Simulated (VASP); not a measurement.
# Te in VASP: a series of runs

Te is run at these levels: PBE; tasks: electric field gradients, single point.

Everything below comes from runs of VASP 6.6.1. Logs are shortened: lines on timing, memory, paths and dates and some standing lists are left out, and cuts for length are marked.

## (1) The cell of the first run

The cell holds a slab with vacuum, 1 atom: a = 3.172 Å, b = 3.172 Å, c = 16.000 Å, α = 90.00°, β = 90.00°, γ = 120.00°.

## (2) Electric field gradients, PBE

INCAR

```
ALGO = Normal ; DIPOL = 0.5 0.5 0.500
EDIFF = 1E-8 ; ENCUT = 400
GGA = PE ; GGA_COMPAT = F
IDIPOL = 3 ; ISIF = 2
ISMEAR = -1 ; LASPH = T
LCHARG = F ; LDIPOL = T
LEFG = T ; LREAL = F
LWAVE = F ; NBANDS = 9
NELM = 120 ; NELMDL = -8
PREC = Accurate ; SIGMA = 0.05
```

KPOINTS

```
k-points
0
Gamma
  15 15 1
```

POSCAR

```
Te
1.0
    3.1717046702      0.0000000000      0.0000000000
   -1.5858523351      2.7467768177      0.0000000000
    0.0000000000      0.0000000000     16.0000000000
Te
1
Direct
    0.0000000000      0.0000000000      0.5000000000
```

Potentials or basis: VASP PAW PBE potentials, release 64 (Te).

Launch:

```sh
> cat potpaw_PBE.64/Te/POTCAR > POTCAR
> mpirun -np 1 vasp_std > vasp.out
```

OUTCAR:

```text
EDIFF = 1E-8
   ENCUT = 400
   GGA = PE
   ISIF = 2
   ISMEAR = -1
   LASPH = T
   LREAL = F
   NELM = 120
   NELMDL = -8
   PREC = Accurate

 ion  position               nearest neighbor table
   1  0.000  0.000  0.500-

  LATTYP: Found a hexagonal cell.
 ALAT       =     3.1717046702
 C/A-ratio  =     5.0446058709

  Lattice vectors:

 A1 = (   3.1717046702,   0.0000000000,   0.0000000000)
 A2 = (  -1.5858523351,   2.7467768177,   0.0000000000)
 A3 = (   0.0000000000,   0.0000000000,  16.0000000000)

Analysis of symmetry for initial positions (statically):
=====================================================================
 Subroutine PRICEL returns:
 Original cell was already a primitive cell.

 Routine SETGRP: Setting up the symmetry group for a
 hexagonal supercell.

 Subroutine GETGRP returns: Found 24 space group operations
 (whereof 24 operations were pure point group operations)
 out of a pool of 24 trial point group operations.

The static configuration has the point symmetry D_6h.

Analysis of symmetry for dynamics (positions and initial velocities):
=====================================================================
 Subroutine PRICEL returns:
 Original cell was already a primitive cell.

 Routine SETGRP: Setting up the symmetry group for a
 hexagonal supercell.

 Subroutine GETGRP returns: Found 24 space group operations
 (whereof 24 operations were pure point group operations)
 out of a pool of 24 trial point group operations.

The dynamic configuration has the point symmetry D_6h.

 Subroutine INISYM returns: Found 24 space group operations
 (whereof 24 operations are pure point group operations),
 and found     1 'primitive' translations

----------------------------------------------------------------------------------------

                                     Primitive cell

  volume of cell :     139.3914

  direct lattice vectors                    reciprocal lattice vectors
     3.171704670  0.000000000  0.000000000     0.315287867  0.182031535  0.000000000
    -1.585852335  2.746776818  0.000000000     0.000000000  0.364063070  0.000000000
     0.000000000  0.000000000 16.000000000     0.000000000  0.000000000  0.062500000
[... 129 lines left out ...]
  ---------------------------------------------------
  free energy    TOTEN  =        -2.67140536 eV

  energy without entropy =       -2.65497311  energy(sigma->0) =       -2.66318924

 E-fermi :  -2.7926     XC(G=0):  -2.8139

 val. band max:       -2.8225747336   @ k =   0.2667   0.2667   0.0000
 cond. band min:      -2.7660417680   @ k =   0.3333   0.1333   0.0000
 fundamental gap:      0.0565329655
 Fermi energy:        -2.7925549468

 k-point     1 :       0.0000    0.0000    0.0000
  band No.  band energies     occupation
      1     -15.7792      2.00000
      2      -5.8948      2.00000
      3       1.1713      0.00000
      4       1.8378      0.00000
      5       1.8378      0.00000
      6       2.4595      0.00000
      7       2.9233      0.00000
      8       4.8176      0.00000
      9       5.0757      0.00000
[... 265 lines left out ...]
 k-point    24 :       0.4000    0.2000    0.0000
  band No.  band energies     occupation
      1     -12.0954      2.00000
      2      -7.5457      2.00000
      3      -4.3586      2.00000
      4      -2.6212      0.06290
      5       2.8759      0.00000
      6       5.7261      0.00000
      7       6.3967      0.00000
      8       6.8235      0.00000
      9       8.0160      0.00000

 [... further k-points ...]

------------------------ aborting loop because EDIFF is reached ----------------------------------------

 vacuum level on the upper side and lower side of the slab       (xc-potential included)        -0.011        -0.011

  FORCE on cell =-STRESS in cart. coord.  units (eV):
  Direction    XX          YY          ZZ          XY          YZ          ZX
  --------------------------------------------------------------------------------------
  -------------------------------------------------------------------------------------
  Total       -0.0080377     -0.0080377     -0.0028724      0.0000000      0.0000000      0.0000000
  in kB       -0.0923863     -0.0923863     -0.0330156      0.0000000      0.0000000      0.0000000
  external PRESSURE =      -0.0725960 kB  Pullay stress =       0.0000000 kB

 VOLUME and BASIS-vectors are now :
 -----------------------------------------------------------------------------
  energy-cutoff  :      400.00
  volume of cell :      139.39
      direct lattice vectors                 reciprocal lattice vectors
     3.171704670  0.000000000  0.000000000     0.315287867  0.182031535  0.000000000
    -1.585852335  2.746776818  0.000000000     0.000000000  0.364063070  0.000000000
     0.000000000  0.000000000 16.000000000     0.000000000  0.000000000  0.062500000

 POSITION                                       TOTAL-FORCE (eV/Angst)
 -----------------------------------------------------------------------------------
      0.00000      0.00000      8.00000        -0.000000      0.000000      0.000000
 -----------------------------------------------------------------------------------
    total drift:                                0.000000      0.000000      0.000000

  FREE ENERGIE OF THE ION-ELECTRON SYSTEM (eV)
  ---------------------------------------------------
  free  energy   TOTEN  =        -2.6714053602 eV

  energy  without entropy=       -2.6549731114  energy(sigma->0) =       -2.66318924

 Electric field gradients (V/A^2)
---------------------------------------------------------------------
 ion       V_xx      V_yy      V_zz      V_xy      V_xz      V_yz
---------------------------------------------------------------------
   1     343.496   343.496  -686.992     0.000    -0.000    -0.000
---------------------------------------------------------------------

 Electric field gradients after diagonalization (V/A^2)
 (convention: |V_zz| > |V_xx| > |V_yy|)
----------------------------------------------------------------------
 ion       V_xx      V_yy      V_zz     asymmetry (V_yy - V_xx)/ V_zz
----------------------------------------------------------------------
   1     343.496   343.496  -686.992       0.000
----------------------------------------------------------------------

           NMR quadrupolar parameters

 Cq : quadrupolar parameter    Cq=e*Q*V_zz/h
 eta: asymmetry parameters     (V_yy - V_xx)/ V_zz
 Q  : nuclear electric quadrupole moment in mb (millibarn)
----------------------------------------------------------------------
 ion       Cq(MHz)       eta       Q (mb)
----------------------------------------------------------------------
   1      -1.661       0.000       1.000
----------------------------------------------------------------------

 vacuum level on the upper side and lower side of the slab         2.603         2.603
```

OSZICAR:

```text
N       E                     dE             d eps       ncg     rms          rms(c)
DAV:   1     0.288339350508E+02    0.28834E+02   -0.17182E+03   486   0.360E+02
DAV:   2    -0.133078008072E+01   -0.30165E+02   -0.26191E+02   706   0.571E+01
DAV:   3    -0.266763595289E+01   -0.13369E+01   -0.13259E+01   558   0.186E+01
[... 13 lines left out ...]
DAV:  17    -0.267140543117E+01   -0.30153E-05   -0.92800E-07   622   0.240E-03    0.152E-03
DAV:  18    -0.267140548539E+01   -0.54225E-07   -0.18694E-08   622   0.475E-04    0.368E-04
DAV:  19    -0.267140541115E+01    0.74247E-07   -0.29712E-08   566   0.515E-04    0.206E-04
DAV:  20    -0.267140535474E+01    0.56403E-07   -0.39864E-09   571   0.196E-04    0.140E-04
DAV:  21    -0.267140536021E+01   -0.54653E-08   -0.19665E-09   498   0.132E-04
   1 F= -.26714054E+01 E0= -.26631892E+01  d E =-.164322E-01
```

stdout:

```text
POSCAR found type information on POSCAR Te
 POSCAR found :  1 types and       1 ions
 scaLAPACK will be used
 LDA part: xc-table for (Slater+PW92), standard interpolation
 POSCAR, INCAR and KPOINTS ok, starting setup
 FFT: planning ... GRIDC
 FFT: planning ... GRID_SOFT
 FFT: planning ... GRID
 WAVECAR not read
 entering main loop
ion   1
```

It took 48 s on 1 thread of Intel Xeon (Emerald Rapids), shared host; peak memory 0.23 GiB.

What came out:

```yaml
Free_energy: -2.6714 eV
Band_gap_on_the_k_mesh: zero (bands 3 and 4 overlap by 4.49 eV)
Largest_electric_field_gradient_by_atom: Te -687.0 V/Å²
```

Electric field gradients, principal values (V/Å²):
```
atom    least   middle  greatest (by size)
1 Te  343.496  343.496            -686.992
```

Caveat: without QUAD_EFG the Cq values of the log hold for a quadrupole moment of 1 mb, not for the nuclei; spin-orbit coupling is left out, which moves the levels of the heavy elements.

## (3) Single point, PBE

POSCAR is that of step 2.

INCAR.step1

```
PREC = Accurate
ENCUT = 400
EDIFF = 1E-6
ISMEAR = -1
SIGMA = 0.05
LREAL = F
LASPH = T
NELM = 120
ALGO = Normal
ISIF = 2
LWAVE = F
LCHARG = T
LDIPOL = T
IDIPOL = 3
DIPOL = 0.5 0.5 0.500
GGA = PE
NBANDS = 9
GGA_COMPAT = F
NEDOS = 2001
LORBIT = 11
NELMDL = -8
```

KPOINTS.step1

```
Automatic mesh
0
Gamma
  15 15 1
```

INCAR.step2

```
PREC = Accurate
ENCUT = 400
EDIFF = 1E-6
ISMEAR = -5
SIGMA = 0.05
LREAL = F
LASPH = T
NELM = 120
ALGO = Normal
ISIF = 2
LWAVE = F
LCHARG = F
LDIPOL = T
IDIPOL = 3
DIPOL = 0.5 0.5 0.500
GGA = PE
LORBIT = 11
NEDOS = 1001
ICHARG = 11
GGA_COMPAT = F
NELMDL = -8
```

KPOINTS.step2

```
Automatic mesh
0
Gamma
  23 23 1
```

Potentials or basis: VASP PAW PBE potentials, release 64 (Te).

Launch:

```sh
> cat potpaw_PBE.64/Te/POTCAR > POTCAR
> cp INCAR.step1 INCAR
> cp KPOINTS.step1 KPOINTS
> mpirun -np 1 vasp_std > vasp.out
> cp INCAR.step2 INCAR
> cp KPOINTS.step2 KPOINTS
> mpirun -np 1 vasp_std > vasp.out
```

It took 42 s on 1 thread of Intel Xeon 8481C, shared host; peak memory 0.23 GiB.

It converged, with:

```yaml
Valence_electrons_inside_the_program's_atomic_spheres: Te 3.25
```

Levels at points of the mesh, in eV from the Fermi level:
| k point | band 1 | band 2 | band 3 | band 4 | band 5 | band 6 |
| --- | --- | --- | --- | --- | --- | --- |
| (0.00, 0.00, 0.00) | -13.01 | -3.13 | 3.95 | 4.60 | 4.60 | 5.28 |

Caveat: spin-orbit coupling is left out, which moves the levels of the heavy elements.

The gap in the log of VASP goes by the Fermi energy; the results here count the filled bands.